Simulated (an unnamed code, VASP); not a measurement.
One calculation of CsCl, two programs

INCAR

```
SYSTEM = CsCl
PREC     = Accurate       ! precision mode
ENCUT    = 500            ! plane-wave cutoff, eV
EDIFF    = 1E-6           ! SCF threshold, eV
ISMEAR   = -1             ! smearing method
SIGMA    = 0.03           ! smearing width, eV
LREAL    = .FALSE.        ! projectors in reciprocal space
LASPH    = .TRUE.         ! aspherical terms in the spheres
NELM     = 120            ! most SCF steps
ALGO     = Normal         ! electronic algorithm
ISIF     = 2              ! what is computed and relaxed
LWAVE    = .FALSE.        ! write WAVECAR
LCHARG   = .FALSE.        ! write CHGCAR
GGA      = PE             ! functional
NBANDS   = 15             ! bands
GGA_COMPAT= .FALSE.
```

File KPOINTS:

```
regular mesh
0
G
  6 6 6
  0 0 0
```

Contents of POSCAR:

```
CsCl
1.0
    4.0924210861      0.0000000000      0.0000000000
    0.0000000000      4.0924210861      0.0000000000
    0.0000000000      0.0000000000      4.1848450000
Cs Cl
1 1
Direct
    0.0000000000      0.0000000000      0.0000000000
    0.5000000000      0.5000000000      0.5000000000
```

Input for the unnamed code:

```yaml
crystal:
  lattice:
    - [4.0924210861, 0.0, 0.0]
    - [0.0, 4.0924210861, 0.0]
    - [0.0, 0.0, 4.184845]
  atoms:
    - { symbol: Cs, position: [0.0, 0.0, 0.0] }
    - { symbol: Cl, position: [0.5, 0.5, 0.5] }
kpoints:
  mp_grid: { grid: [6, 6, 6] }
scf:
  occupations: { method: fermi_dirac, width: 0.03 }
hamiltonian:
  xc: pbe
  pseudopotentials: { kind: all_electron, lapw: { basis_error: 0.001 } }
output:
  forces: true
  stress: true
  eigenvalues: true
```

Change from the starting cell: z stretched by +1.5 % at fixed volume.

Alike in both runs: task single point; functional PBE; k mesh 6 × 6 × 6; occupations fermi-dirac, width 0.03 eV; no spin polarisation.

|  | VASP | unnamed code |
| --- | --- | --- |
| version | VASP 6.6.1 | unnamed code |
| potentials or method | VASP PAW PBE potentials, release 64 (Cs_sv, Cl), cutoff 500 eV | all-electron LAPW, scalar-relativistic |

|  | VASP | unnamed code | unnamed code less VASP |
| --- | --- | --- | --- |
| gap on the k mesh at the Fermi level (eV) | 5.22 | 5.23 | +0.012 |
| pressure (GPa) | 1.0 | 1.0 | -0.02 |
| traceless stress, the component that is largest in VASP (GPa) | -0.42 | -0.42 | +0.001 |

The unnamed code ran all-electron here, and VASP with PAW potentials.

Neither program's run includes spin-orbit coupling.

Cost of the runs:

- unnamed code: 7.1 s of wall time on 1 thread of an Arm Neoverse V1, started by `dft run input.yaml --threads 1 --pin off --max-ram 2048MiB --backend cpu --events-out ev --progress --plain --runs-dir out`.

Each run was timed once on a host shared with other jobs, which can slow it. A time includes anything else that the run computed. The unnamed code was a development build. These times show the scale of the cost.
